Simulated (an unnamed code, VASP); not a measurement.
**Two plane-wave programs on RbSiH4**

INCAR

```
ALGO = Normal ; EDIFF = 1E-6
ENCUT = 520 ; GGA = PE
ISIF = 2 ; ISMEAR = 0
LASPH = T ; LCHARG = T
LELF = T ; LREAL = F
LVHAR = T ; LWAVE = F
NBANDS = 18 ; NELM = 80
PREC = Accurate ; SIGMA = 0.174
```

The input KPOINTS:

```
k-points
0
Gamma
  8 8 8
```

The input POSCAR:

```
RbSiH4
1.0
    2.8283150000      2.7052330000      0.0000000000
    2.8283150000     -2.7052330000      0.0000000000
    0.0000000000      0.0000000000     -4.1201010000
Rb Si H
1 1 4
Direct
    0.0000000000      0.0000000000      0.0000000000
    0.5000000000      0.5000000000      0.5000000000
    0.5010000000      0.2590000000      0.6730000000
    0.4990000000      0.7410000000      0.6730000000
    0.2590000000      0.5010000000      0.3270000000
    0.7410000000      0.4990000000      0.3270000000
```

Input for the unnamed code:

```yaml
crystal:
  lattice:
    - [2.828315, 2.705233, 0.0]
    - [2.828315, -2.705233, 0.0]
    - [0.0, 0.0, -4.120101]
  atoms:
    - { symbol: Rb, position: [0.0, 0.0, 0.0] }
    - { symbol: Si, position: [0.5, 0.5, 0.5] }
    - { symbol: H, position: [0.501, 0.259, 0.673] }
    - { symbol: H, position: [0.499, 0.741, 0.673] }
    - { symbol: H, position: [0.259, 0.501, 0.327] }
    - { symbol: H, position: [0.741, 0.499, 0.327] }
  symmetry: { tolerance: 0.0003 }
kpoints:
  mp_grid: { grid: [8, 8, 8], shift: [0, 0, 0] }
  band_path:
    path:
      - [0.0, 0.0, 0.0]
      - [0.5, 0.5, 0.0]
      - [0.52128544, 0.47871456, 0.0]
      - [0.47871456, -0.47871456, 0.0]
      - [0.0, 0.0, 0.0]
      - [0.0, 0.0, 0.5]
      - [0.47871456, -0.47871456, 0.5]
      - [0.52128544, 0.47871456, 0.5]
      - [0.5, 0.5, 0.5]
      - [0.5, 0.5, 0.0]
      - [0.0, 0.0, 0.0]
    npoints: 6
magnetization:
  spin_polarized: false
scf:
  occupations: { method: gaussian, width: 0.174 }
  lower_state_search: "off"
  max_iter: 200
hamiltonian:
  pseudopotentials: { kind: paw }
  xc: pbe
basis:
  ecutwfc: 420
  fft_grid_basis: typed
output:
  forces: true
  stress: true
  eigenvalues: true
  bader: true
  populations: true
  elf: true
  write_potential: true
  volumetric_format: npy
  dos:
    e_range: [-12, 8]
    de: 0.05
    projected: { site_lists: { H: [H], Rb: [Rb], Si: [Si] } }
checkpoint:
  read: saved_state
```

Alike in both runs: task single point; functional PBE; k mesh 8 × 8 × 8; occupations gaussian, width 0.174 eV; no spin polarisation.

```csv
,VASP,unnamed code
version,VASP 6.6.1,unnamed code
potentials or method,"VASP PAW PBE potentials, release 64 (Rb_sv, Si, H)",PAW plane waves
plane-wave cutoff (eV),520,420
valence electrons in the cell,17,17
```

|  | VASP | unnamed code | unnamed code less VASP |
| --- | --- | --- | --- |
| rms of the force components (eV/Å) | 5.226 | 5.244 | +0.0181 |

Atom by atom the forces differ by 0.018 eV/Å (rms over components).
